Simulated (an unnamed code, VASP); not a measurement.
**NaI: VASP beside the unnamed code**

The input INCAR:

```
ALGO = Normal
EDIFF = 1E-8
ENCUT = 520
GGA = PE
ISIF = 2
ISMEAR = -1
LASPH = True
LCHARG = False
LEFG = True
LREAL = False
LWAVE = False
NBANDS = 14
NELM = 100
PREC = Accurate
SIGMA = 0.05
```

Contents of KPOINTS:

```
k-points
0
Gamma
  10 10 10
```

File POSCAR:

```
NaI
1.0
    0.0000000000      3.5813786082      3.5813786082
    3.5813786082      0.0000000000      3.5813786082
    3.5813786082      3.5813786082      0.0000000000
Na I
1 1
Direct
    0.0000000000      0.0000000000      0.0000000000
    0.2500000000      0.2500000000      0.2500000000
```

Input for the unnamed code:

```yaml
crystal:
  lattice:
    - [0.0, 3.5813786082, 3.5813786082]
    - [3.5813786082, 0.0, 3.5813786082]
    - [3.5813786082, 3.5813786082, 0.0]
  atoms:
    - { symbol: Na, position: [0.0, 0.0, 0.0] }
    - { symbol: I, position: [0.25, 0.25, 0.25] }
kpoints:
  mp_grid: { grid: [10, 10, 10] }
  band_path:
    path:
      - [0.0, 0.0, 0.0]
      - [-0.5, -0.5, 0.0]
      - [-0.375, -0.375, 0.25]
      - [-0.375, 0.0, 0.375]
      - [0.0, 0.0, 0.0]
      - [0.0, 0.0, 0.5]
      - [-0.5, -0.25, 0.25]
      - [-0.5, -0.5, 0.0]
    npoints: 8
scf:
  occupations: { method: fermi_dirac, width: 0.05 }
hamiltonian:
  xc: pbe
  pseudopotentials: { kind: paw }
output:
  forces: true
  stress: true
  eigenvalues: true
  efg: { contact_densities: true }
  populations: true
  bader: true
  dos: { projected: true, de: 0.2, e_range: [-14, 8] }
```

Alike in both runs: task electric field gradients; functional PBE; k mesh 10 × 10 × 10; occupations fermi-dirac, width 0.05 eV; no spin polarisation.

|  | VASP | unnamed code |
| --- | --- | --- |
| version | VASP 6.6.1 | unnamed code |
| potentials or method | VASP PAW PBE potentials, release 64 (Na_pv, I) | PAW with the unnamed code's default frozen-core files, scalar-relativistic |
| plane-wave cutoff (eV) | 520 | 420 |
| valence electrons in the cell | 14 | 26 |

|  | VASP | unnamed code | unnamed code less VASP |
| --- | --- | --- | --- |
| gap on the k mesh at the Fermi level (eV) | 3.77 | 3.77 | +0.003 |
| pressure (GPa) | 0.0 | 0.0 | -0.01 |

The functional is the same, so the differences come from potentials, cutoffs and numerics. VASP's potentials hold 14 valence electrons a cell and the unnamed code's 26, so a difference there can come from the potentials and not from the codes.

Neither program's run includes spin-orbit coupling.
